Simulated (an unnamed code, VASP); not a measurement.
# Two plane-wave programs on SnO

```xyz
4
Lattice="3.6715 0.0000 0.0000 0.0000 3.6715 0.0000 0.0000 0.0000 5.0349" Properties=species:S:1:pos:R:3 pbc="T T T"
Sn    0.0000    1.8357    1.2211
Sn    1.8357    0.0000    3.8138
O     0.0000    0.0000    0.0000
O     1.8357    1.8357    0.0000
```

Alike in both runs: task single point; functional PBEsol; k mesh 10 × 10 × 8; occupations gaussian, width 0.15 eV; no spin polarisation.

|  | VASP | unnamed code |
| --- | --- | --- |
| version | VASP 6.6.1 | unnamed code |
| potentials or method | VASP PAW PBE potentials, release 64 (Sn_d, O_h) | scalar-relativistic, plane waves, PAW |
| plane-wave cutoff (eV) | 1340 | 520 |
| valence electrons in the cell | 40 | 40 |

The unnamed code gave:

```
gap on the k mesh at the Fermi level (eV)                     : none
pressure (GPa)                                                : 2.6
traceless stress, the component that is largest in VASP (GPa) : -5.70
rms of the force components (eV/Å)                            : 0.149
```

Task: What did VASP give for the same quantities?

Result: gap on the k mesh at the Fermi level (eV): none; pressure (GPa): 2.9; traceless stress, the component that is largest in VASP (GPa): -5.63; rms of the force components (eV/Å): 0.113.

VASP's potentials were made for PBE, not for PBEsol. Atom by atom the forces differ by 0.036 eV/Å (rms over components). A gap of «none» marks a metal or a gap that the smearing closes.

Time and hardware:

- unnamed code: 12 s of wall time on 1 thread of an Intel Xeon Platinum 8259CL (Skylake/Cascade Lake), started by `dft run input.yaml --threads 1 --pin off --max-ram 2048MiB --backend cpu --events-out ev --progress --plain --runs-dir out`.

Each run was timed once on a host shared with other jobs, which can slow it. A time includes anything else that the run computed. The unnamed code was a development build. These times show the scale of the cost.
